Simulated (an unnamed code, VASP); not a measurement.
**RuRh2: VASP beside the unnamed code**

Contents of INCAR:

```
ALGO = Normal ; EDIFF = 1E-6
EDIFFG = -0.04 ; ENCUT = 600
GGA = PE ; IBRION = 2
ISIF = 3 ; ISMEAR = 0
LASPH = T ; LCHARG = F
LREAL = F ; LWAVE = F
NELM = 100 ; NSW = 90
PREC = Accurate ; SIGMA = 0.1
```

File KPOINTS:

```
k-points
0
Gamma
  6 6 4
```

The input POSCAR:

```
RuRh2
1.0
    2.6529559700      0.0000000000      0.0000000000
    0.0000000000      2.6529559700      0.0000000000
    0.0000000000      0.0000000000      5.0544665200
Ru Rh
1 2
Direct
    0.0000000000      0.0000000000      0.0000000000
    0.5000000000      0.5000000000      0.7286017500
    0.5000000000      0.5000000000      0.2713982500
```

Input for the unnamed code:

```yaml
crystal:
  lattice:
    - [2.65295597, 0.0, 0.0]
    - [0.0, 2.65295597, 0.0]
    - [0.0, 0.0, 5.05446652]
  atoms:
    - { symbol: Ru, position: [0.0, 0.0, 0.0] }
    - { symbol: Rh, position: [0.5, 0.5, 0.72860175] }
    - { symbol: Rh, position: [0.5, 0.5, 0.27139825] }
basis:
  ecutwfc: 420
kpoints:
  mp_grid: { grid: [6, 6, 4] }
hamiltonian:
  xc: pbe
scf:
  occupations: { method: gaussian, width: 0.1 }
  lower_state_search: "off"
output:
  forces: true
  stress: true
  eigenvalues: true
relax:
  adjacent_minimum: "off"
  f_tol: 0.04
  max_steps: 70
  cell: { stress_tol: 0.4 }
```

Change from the starting cell: species swapped into the FeSi2 type (P4/mmm, No. 123).

Alike in both runs: task relaxation of cell and atoms; functional PBE; k mesh 6 × 6 × 4; occupations gaussian, width 0.1 eV; no spin polarisation.

|  | VASP | unnamed code |
| --- | --- | --- |
| version | VASP 6.6.1 | unnamed code |
| potentials or method | VASP PAW PBE potentials, release 64 (Ru_pv, Rh_pv) | scalar-relativistic, plane waves, PAW |
| plane-wave cutoff (eV) | 600 | 420 |
| valence electrons in the cell | 44 | 50 |

The unnamed code gave:

| Quantity | Value |
| --- | --- |
| gap on the k mesh at the Fermi level, each at its own relaxed structure (eV) | none |
| relaxed volume (Å³/atom) | 15.08 |
| relaxed length of the cell vector where the two differ most in proportion (Å) | 6.112 |

**Question.** What did VASP give for the same quantities?

**Answer.** gap on the k mesh at the Fermi level, each at its own relaxed structure (eV): none; relaxed volume (Å³/atom): 15.08; relaxed length of the cell vector where the two differ most in proportion (Å): 6.108.

A gap of «none» marks a metal or a gap that the smearing closes. VASP's potentials hold 44 valence electrons a cell and the unnamed code's 50, so a difference there can come from the potentials and not from the codes.

The k mesh is coarse, so the values compare programs but aren't converged. Noted on VASP's run: the volume moved by over 15 %.

How long it took:

- unnamed code: 21 s of wall time on 1 thread of an Arm Neoverse V1, started by `dft run input.yaml --threads 1 --pin off --max-ram 2560MiB --backend cpu --events-out ev --progress --plain --runs-dir out`.

Each time is that of a single run on a shared host, so it is rough. The unnamed code's time covers its whole relaxation, of 10 steps. The unnamed code was a development build. These times show the scale of the cost.
